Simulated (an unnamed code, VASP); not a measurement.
## GdN: VASP beside the unnamed code

```xyz
8
Lattice="-2.0299 3.5141 0.0013 -0.0002 0.0008 5.0647 6.1007 3.5206 0.0005" Properties=species:S:1:pos:R:3 pbc="T T T"
Gd    2.0354    1.1750    2.4693
Gd    4.0706    4.6927    2.4702
Gd   -0.0001    2.3432    5.0022
Gd    2.0351    5.8609    5.0032
N     2.0342    1.1745    5.1279
N     4.0695    4.6915    0.0644
N     0.0013    2.3435    2.5964
N     2.0364    5.8614    2.5972
```

Change from the starting cell: cell x2, atoms moved at random (sigma 0.15 Å) and cell strained at random (1.5 %), then relaxed without symmetry.

Alike in both runs: functional PBE; k mesh 4 × 4 × 2; occupations gaussian, width 0.1 eV; collinear spin.

The unnamed code relaxed the structure, and its values are those at the end. VASP's run is a single point on that final structure, the one shown.

|  | VASP | unnamed code |
| --- | --- | --- |
| version | VASP 6.6.1 | unnamed code |
| potentials or method | VASP PAW PBE potentials, release 64 (Gd, N) | scalar-relativistic, plane waves, PAW |
| plane-wave cutoff (eV) | 800 | 420 |
| valence electrons in the cell | 92 | 92 |

The unnamed code gave:

```
gap on the k mesh at the Fermi level (eV)                     : 1.26
least direct gap on the mesh (eV)                             : 1.53
pressure (GPa)                                                : 0.2
net moment per atom (μB)                                      : 0.00
size of the moment on the site where the two differ most (μB) : 6.80
```

Problem. Which values does VASP return?

Solution. gap on the k mesh at the Fermi level (eV): 1.27; least direct gap on the mesh (eV): 1.54; pressure (GPa): 0.3; net moment per atom (μB): 0.00; size of the moment on the site where the two differ most (μB): 6.77.

Site moments also hang on the region over which each program counts them.

The k mesh is coarse, so the values compare programs but aren't converged. Neither program's run includes spin-orbit coupling.

Run times:

|  | VASP | unnamed code |
| --- | --- | --- |
| wall time | not given | 97 s |
| run on | 4 cores (one MPI rank each) | 4 threads |
| processor | Intel Xeon Platinum 8259CL (Skylake/Cascade Lake) | Arm Neoverse V2 |
| launch command | `mpirun -np 4 vasp_std > vasp.out` | `dft run input.yaml --threads 4 --pin off --max-ram 8192MiB --backend cpu --events-out ev --progress --plain --runs-dir out` |

Each time is that of a single run on a shared host, so it is rough. The unnamed code's time covers its whole relaxation, of 8 steps. The unnamed code was a development build.
